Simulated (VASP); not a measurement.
# Mn4S (Pm-3m) in VASP: density of states with PBE

Aim: the density of states of Mn4S with PBE.

Program: VASP 6.6.1. These are calculated values, not measurements. Logs are shortened: lines on timing, memory, paths and dates and some standing lists are left out, and cuts for length are marked.

## Step 1: The cell of the first run

It takes space group Pm-3m (No. 221, cubic). The conventional cell has a = 4.203 Å, b = 4.203 Å, c = 4.203 Å, α = 90.00°, β = 90.00°, γ = 90.00°. S (site symmetry m-3m) has 20 Mn at 2.97 to 3.64 Å within 3.9 Å. Mn (site symmetry m-3m) has 6 Mn at 2.10 Å within 2.8 Å. Mn (site symmetry 4/mmm) has 2 Mn at 2.10 Å within 2.8 Å.

## Step 2: Density of states, PBE

Input file POSCAR:

```
Mn4S
1.0
    4.2026440000      0.0000000000      0.0000000000
    0.0000000000      4.2026440000      0.0000000000
    0.0000000000      0.0000000000      4.2026440000
S Mn
1 4
Direct
    0.0000000000      0.0000000000      0.0000000000
    0.5000000000      0.5000000000      0.5000000000
    0.0000000000      0.5000000000      0.5000000000
    0.5000000000      0.0000000000      0.5000000000
    0.5000000000      0.5000000000      0.0000000000
```

Input file INCAR.step1:

```
SYSTEM = Mn4S
PREC = Accurate
ENCUT = 520
EDIFF = 1E-7
ISMEAR = -1
SIGMA = 0.1
LREAL = .FALSE.
LASPH = .TRUE.
NELM = 100
ALGO = Normal
ISIF = 2
LWAVE = .FALSE.
LCHARG = .TRUE.
LMAXMIX = 4
GGA = PE
NBANDS = 37
```

Input file KPOINTS.step1:

```
Automatic mesh
0
G
  8 8 8
  0 0 0
```

Input file INCAR.step2:

```
SYSTEM = Mn4S
PREC = Accurate
ENCUT = 520
EDIFF = 1E-7
ISMEAR = -5
SIGMA = 0.1
LREAL = .FALSE.
LASPH = .TRUE.
NELM = 100
ALGO = Normal
ISIF = 2
LWAVE = .FALSE.
LCHARG = .FALSE.
LMAXMIX = 4
GGA = PE
LORBIT = 10
NBANDS = 37
NEDOS = 1001
ICHARG = 11
```

Input file KPOINTS.step2:

```
Automatic mesh
0
G
  12 12 12
  0 0 0
```

Potentials or basis: VASP PAW PBE potentials, release 64 (S, Mn_pv).

On the command line:

```bash
> cat potpaw_PBE.64/S/POTCAR potpaw_PBE.64/Mn_pv/POTCAR > POTCAR
> cp INCAR.step1 INCAR
> cp KPOINTS.step1 KPOINTS
> mpirun -np 1 vasp_std > vasp.out
> cp INCAR.step2 INCAR
> cp KPOINTS.step2 KPOINTS
> mpirun -np 1 vasp_std > vasp.out
```

OUTCAR:

```text
SYSTEM = Mn4S
   PREC = Accurate
   ENCUT = 520
   EDIFF = 1E-7
   ISMEAR = -5
   LREAL = .FALSE.
   LASPH = .TRUE.
   NELM = 100
   ISIF = 2
   GGA = PE
   LORBIT = 10
   ICHARG = 11

 ion  position               nearest neighbor table
   1  0.000  0.000  0.000-   3 2.97   4 2.97   5 2.97   3 2.97   4 2.97   3 2.97   5 2.97   3 2.97
                             4 2.97   5 2.97   4 2.97   5 2.97
   2  0.500  0.500  0.500-   3 2.10   4 2.10   5 2.10   5 2.10   4 2.10   3 2.10
   3  0.000  0.500  0.500-   2 2.10   2 2.10   4 2.97   5 2.97   1 2.97   5 2.97   1 2.97   4 2.97
                             1 2.97   1 2.97   4 2.97   5 2.97   5 2.97   4 2.97
   4  0.500  0.000  0.500-   2 2.10   2 2.10   3 2.97   5 2.97   1 2.97   5 2.97   1 2.97   3 2.97
                             5 2.97   5 2.97   1 2.97   3 2.97   1 2.97   3 2.97
   5  0.500  0.500  0.000-   2 2.10   2 2.10   3 2.97   4 2.97   1 2.97   3 2.97   4 2.97   1 2.97
                             4 2.97   4 2.97   1 2.97   3 2.97   3 2.97   1 2.97

  LATTYP: Found a simple cubic cell.
 ALAT       =     4.2026440000

  Lattice vectors:

 A1 = (   4.2026440000,   0.0000000000,   0.0000000000)
 A2 = (   0.0000000000,   4.2026440000,   0.0000000000)
 A3 = (   0.0000000000,   0.0000000000,   4.2026440000)

Analysis of symmetry for initial positions (statically):
=====================================================================
 Subroutine PRICEL returns:
 Original cell was already a primitive cell.

 Routine SETGRP: Setting up the symmetry group for a
 simple cubic supercell.

 Subroutine GETGRP returns: Found 48 space group operations
 (whereof 48 operations were pure point group operations)
 out of a pool of 48 trial point group operations.

The static configuration has the point symmetry O_h .

Analysis of symmetry for dynamics (positions and initial velocities):
=====================================================================
 Subroutine PRICEL returns:
 Original cell was already a primitive cell.

 Routine SETGRP: Setting up the symmetry group for a
 simple cubic supercell.

 Subroutine GETGRP returns: Found 48 space group operations
 (whereof 48 operations were pure point group operations)
 out of a pool of 48 trial point group operations.

The dynamic configuration has the point symmetry O_h .

 Subroutine INISYM returns: Found 48 space group operations
 (whereof 48 operations are pure point group operations),
 and found     1 'primitive' translations

----------------------------------------------------------------------------------------

                                     Primitive cell

  volume of cell :      74.2280

  direct lattice vectors                    reciprocal lattice vectors
     4.202644000  0.000000000  0.000000000     0.237945446  0.000000000  0.000000000
     0.000000000  4.202644000  0.000000000     0.000000000  0.237945446  0.000000000
     0.000000000  0.000000000  4.202644000     0.000000000  0.000000000  0.237945446

  length of vectors
     4.202644000  4.202644000  4.202644000     0.237945446  0.237945446  0.237945446

  position of ions in fractional coordinates (direct lattice)
     0.000000000  0.000000000  0.000000000
     0.500000000  0.500000000  0.500000000
     0.000000000  0.500000000  0.500000000
     0.500000000  0.000000000  0.500000000
     0.500000000  0.500000000  0.000000000

  ion indices of the primitive-cell ions
   primitive index   ion index
                 1           1
                 2           2
                 3           3
                 4           4
                 5           5

----------------------------------------------------------------------------------------

 KPOINTS: Automatic mesh

Automatic generation of k-mesh.
 Grid dimensions read from file:
 generate k-points for:   12   12   12

 Generating k-lattice:

  Cartesian coordinates                     Fractional coordinates (reciprocal lattice)
     0.019828787  0.000000000  0.000000000     0.083333333  0.000000000  0.000000000
     0.000000000  0.019828787  0.000000000     0.000000000  0.083333333  0.000000000
     0.000000000  0.000000000  0.019828787     0.000000000  0.000000000  0.083333333

  Length of vectors
     0.019828787  0.019828787  0.019828787

  Shift w.r.t. Gamma in fractional coordinates (k-lattice)
     0.000000000  0.000000000  0.000000000

 TETIRR: Found    854 inequivalent tetrahedra from    10368

 Subroutine IBZKPT returns following result:
 ===========================================

 Found     84 irreducible k-points:

 Following reciprocal coordinates:
            Coordinates               Weight
  0.000000  0.000000  0.000000      1.000000
  0.083333  0.000000  0.000000      6.000000
  0.166667  0.000000  0.000000      6.000000
  0.250000  0.000000  0.000000      6.000000
  0.333333  0.000000  0.000000      6.000000
  0.416667  0.000000  0.000000      6.000000
[... 16 lines left out ...]
  0.333333  0.333333  0.000000     12.000000
  0.416667  0.333333  0.000000     24.000000
 [... further k-points ...]
   k-points           NKPTS =     84   k-points in BZ     NKDIM =     84   number of bands    NBANDS=     37
   number of dos      NEDOS =   1001   number of ions     NIONS =      5
   total plane-waves  NPLWV =  32768
   dimension x,y,z NGX =    32 NGY =   32 NGZ =   32
   dimension x,y,z NGXF=    64 NGYF=   64 NGZF=   64
   ions per type =               1   4
   NGX,Y,Z   is equivalent  to a cutoff of  12.66, 12.66, 12.66 a.u.
   NGXF,Y,Z  is equivalent  to a cutoff of  25.32, 25.32, 25.32 a.u.
 SYSTEM =  Mn4S
   PREC   = accura    normal or accurate (medium, high low for compatibility)
   ISTART =      0    job   : 0-new  1-cont  2-samecut
   ICHARG =     11    charge: 1-file 2-atom 10-const
   ISPIN  =      1    spin polarized calculation?
   LNONCOLLINEAR =      F non collinear calculations
   LSORBIT =      F    spin-orbit coupling
   LASPH  =      T    aspherical Exc in radial PAW
   ENCUT  =  520.0 eV  38.22 Ry    6.18 a.u.   7.81  7.81  7.81*2*pi/ulx,y,z
   NELM   =    100;   NELMIN=  2; NELMDL=  0     # of ELM steps
   EDIFF  = 0.1E-06   stopping-criterion for ELM
   LREAL  =      F    real-space projection
   EDIFFG = 0.1E-05   stopping-criterion for IOM
   NSW    =      0    number of steps for IOM
   IBRION =     -1    ionic relax: 0-MD 1-quasi-New 2-CG
   NFREE  =      0    steps in history (QN), initial steepest desc. (CG)
   ISIF   =      2    stress and relaxation
   ISYM   =      2    0-nonsym 1-usesym 2-fastsym
   POTIM  = 0.5000    time-step for ionic-motion
   TEBEG  =    0.0;   TEEND  =   0.0 temperature during run
   PSTRESS=    0.0 pullay stress
   NELECT =      58.0000    total number of electrons
   NUPDOWN=      -1.0000    fix difference up-down
   EMIN   =  10.00;   EMAX   =-10.00  energy-range for DOS
   EFERMI =   0.00;   METHOD = LEGACY
   ISMEAR =    -5;   SIGMA  =   0.10  broadening in eV -4-tet -1-fermi 0-gaus
   EFERMI_NEDOS =   21; number of points for ismear=-14 and -15
   IALGO  =     38    algorithm
   IMIX   =      4    mixing-type and parameters
     AMIX     =   0.40;   BMIX     =  1.00
     AMIX_MAG =   1.60;   BMIX_MAG =  1.00
  volume/ion in A,a.u.               =      14.85       100.18
  Fermi-wavevector in a.u.,A,eV,Ry     =   1.507862  2.849446 30.934851  2.273647
  Thomas-Fermi vector in A             =   2.618392
   LORBIT       =     10    0 simple, 1 ext, 2 COOP (PROOUT), +10 PAW based schemes
   GGA     = PE    functional components
   LHFCALC =     F    Hartree Fock is set to
   AEXX    =    0.0000 exact exchange contribution
   IVDW    =     0    specifies the selected vdW correction
   LEPSILON=     F    determine dielectric tensor
   LRPA    =     F    only Hartree local field effects (RPA)
 non-spin polarized calculation
 Fermi weights with tetrahedron method with Bloechl corrections
  energy-cutoff  :      520.00
  volume of cell :       74.23
 maximum number of plane-waves:      2017
 NGX is ok and might be reduce to    32

 number of electron      57.9999921 magnetization

 Free energy of the ion-electron system (eV)
  ---------------------------------------------------
  ext. energy  EPLUGINS =         0.00000000
  ---------------------------------------------------
  free energy    TOTEN  =       -33.03640083 eV

  energy without entropy =      -33.03640083  energy(sigma->0) =      -33.03640083

 E-fermi :   7.2844     XC(G=0): -11.8008

 val. band max:        7.3055436829   @ k =   0.1667   0.1667   0.1667
 cond. band min:       7.2694017992   @ k =   0.5000   0.1667   0.1667
 fundamental gap:     -0.0361418838
 Fermi energy:         7.2844252057

 k-point     1 :       0.0000    0.0000    0.0000
  band No.  band energies     occupation
      1     -41.8332      2.00000
      2     -41.8332      2.00000
      3     -41.8332      2.00000
      4     -40.6077      2.00000
      5     -40.6077      2.00000
      6     -40.6077      2.00000
[... 29 lines left out ...]
     36       9.4209      0.00000
     37       9.4209      0.00000

 k-point     2 :       0.0833    0.0000    0.0000
  band No.  band energies     occupation
      1     -41.8328      2.00000
      2     -41.8328      2.00000
      3     -41.8065      2.00000
      4     -40.6088      2.00000
      5     -40.6076      2.00000
      6     -40.6076      2.00000
[... 29 lines left out ...]
     36       9.3809      0.00000
     37       9.4199      0.00000

 k-point     3 :       0.1667    0.0000    0.0000
  band No.  band energies     occupation
      1     -41.8315      2.00000
      2     -41.8315      2.00000
      3     -41.7281      2.00000
      4     -40.6129      2.00000
      5     -40.6073      2.00000
      6     -40.6073      2.00000
[... 29 lines left out ...]
     36       9.2617      0.00000
     37       9.4175      0.00000
[... 761 lines left out ...]
 k-point    23 :       0.3333    0.3333    0.0000
  band No.  band energies     occupation
      1     -41.8231      2.00000
      2     -41.4415      2.00000
      3     -41.4240      2.00000
      4     -40.6729      2.00000
      5     -40.6529      2.00000
      6     -40.6232      2.00000
[... 29 lines left out ...]
     36       8.6908      0.00000
     37       8.7418      0.00000

 k-point    24 :       0.4167    0.3333    0.0000
  band No.  band energies     occupation
      1     -41.8218      2.00000
      2     -41.4317      2.00000
      3     -41.2409      2.00000
      4     -40.8163      2.00000
      5     -40.6566      2.00000
      6     -40.6303      2.00000
[... 29 lines left out ...]
     36       8.6771      0.00000
     37       8.7204      0.00000

 [... further k-points ...]
[... 5 lines left out ...]
  --------------------------------------------------------------------------------------
  -------------------------------------------------------------------------------------
  Total       -2.2861179     -2.2861179     -2.2861179      0.0000000      0.0000000      0.0000000
  in kB      -49.3448013    -49.3448013    -49.3448013      0.0000000      0.0000000      0.0000000
  external PRESSURE =     -49.3448013 kB  Pullay stress =       0.0000000 kB

 VOLUME and BASIS-vectors are now :
 -----------------------------------------------------------------------------
  energy-cutoff  :      520.00
  volume of cell :       74.23
      direct lattice vectors                 reciprocal lattice vectors
     4.202644000  0.000000000  0.000000000     0.237945446  0.000000000  0.000000000
     0.000000000  4.202644000  0.000000000     0.000000000  0.237945446  0.000000000
     0.000000000  0.000000000  4.202644000     0.000000000  0.000000000  0.237945446

 POSITION                                       TOTAL-FORCE (eV/Angst)
 -----------------------------------------------------------------------------------
      0.00000      0.00000      0.00000         0.000000      0.000000      0.000000
      2.10132      2.10132      2.10132         0.000000      0.000000      0.000000
      0.00000      2.10132      2.10132         0.000000      0.000000      0.000000
      2.10132      0.00000      2.10132         0.000000      0.000000      0.000000
      2.10132      2.10132      0.00000         0.000000      0.000000      0.000000
 -----------------------------------------------------------------------------------
    total drift:                                0.000000     -0.000000     -0.000000

  FREE ENERGIE OF THE ION-ELECTRON SYSTEM (eV)
  ---------------------------------------------------
  free  energy   TOTEN  =       -33.0364008302 eV

  energy  without entropy=      -33.0364008302  energy(sigma->0) =      -33.03640083

 total charge

# of ion       s       p       d       tot
------------------------------------------
    1        1.428   2.036   0.000   3.464
    2        0.597   6.448   5.484  12.529
    3        0.311   6.234   5.204  11.749
    4        0.311   6.234   5.204  11.749
    5        0.311   6.234   5.204  11.749
--------------------------------------------------
tot          2.959  27.185  21.097  51.241
```

It took 82 s on 1 thread of Intel Xeon 6975P-C (Granite Rapids), shared host; peak memory 0.29 GiB.

Results:

```yaml
Valence_electrons_inside_the_program's_atomic_spheres: S 3.46; Mn 12.53, 11.75
```

Levels at points of the mesh, in eV from the Fermi level:
| k point | band 26 | band 27 | band 28 | band 29 | band 30 | band 31 | band 32 | band 33 |
| --- | --- | --- | --- | --- | --- | --- | --- | --- |
| (0.00, 0.00, 0.00) | -0.38 | -0.38 | -0.38 | 0.41 | 0.41 | 0.41 | 0.60 | 1.80 |
| (0.50, 0.00, 0.00) | -1.16 | -0.72 | -0.57 | -0.02 | -0.01 | 0.42 | 0.56 | 0.56 |
| (0.50, 0.50, 0.00) | -0.74 | -0.74 | -0.42 | -0.12 | -0.05 | 0.08 | 0.37 | 0.37 |
| (0.50, 0.50, 0.50) | -1.06 | -1.06 | -0.86 | -0.82 | -0.82 | -0.82 | -0.76 | 0.00 |

Caveat: the run has no spin polarisation; tetrahedron occupations give inexact forces and stress in metals. Spin polarisation is off, so any magnetic state and its effect on volume and gap are missing.
